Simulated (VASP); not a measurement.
Here is a VASP 6.6.1 calculation.

INCAR

```
SYSTEM = Fe
PREC = Accurate ; ENCUT = 520
EDIFF = 1E-8 ; ISMEAR = -1
SIGMA = 0.08 ; LREAL = .FALSE.
LASPH = .TRUE. ; NELM = 120
ALGO = Normal ; ISIF = 2
LWAVE = .FALSE. ; LCHARG = .FALSE.
GGA = PE ; LEFG = .TRUE.
NBANDS = 15 ; GGA_COMPAT = .FALSE.
```

The input KPOINTS:

```
Automatic mesh
0
G
  17 17 10
  0 0 0
```

File POSCAR:

```
Fe
1.0
    2.3611328578      0.0000000000      0.0000000000
   -1.1805664289      2.0448010365      0.0000000000
    0.0000000000      0.0000000000      3.8419344700
Fe
2
Direct
    0.3333333333      0.6666666667      0.2500000000
    0.6666666667      0.3333333333      0.7500000000
```

Potentials or basis: VASP PAW PBE potentials, release 64 (Fe).

Command:

```sh
$ cat potpaw_PBE.64/Fe/POTCAR > POTCAR
$ mpirun -np 1 vasp_std > vasp.out
```

(1) Estimate the band gap on the k mesh.

(2) Estimate the pressure.

Answers

(1) zero (band 8 reaches 9.09 eV, above the bottom of band 9 at 6.98 eV).

(2) 33.5 GPa.

Caveat: the cell differs from its parent crystal (equal xx and yy strain of -3 %); without QUAD_EFG the Cq values of the log hold for a quadrupole moment of 1 mb, not for the nuclei; the run has no spin polarisation.

Cost: the VASP run behind this (2 atoms in its input) took 47 s on one MPI rank of Intel Xeon 6975P-C. The host was shared with other jobs.
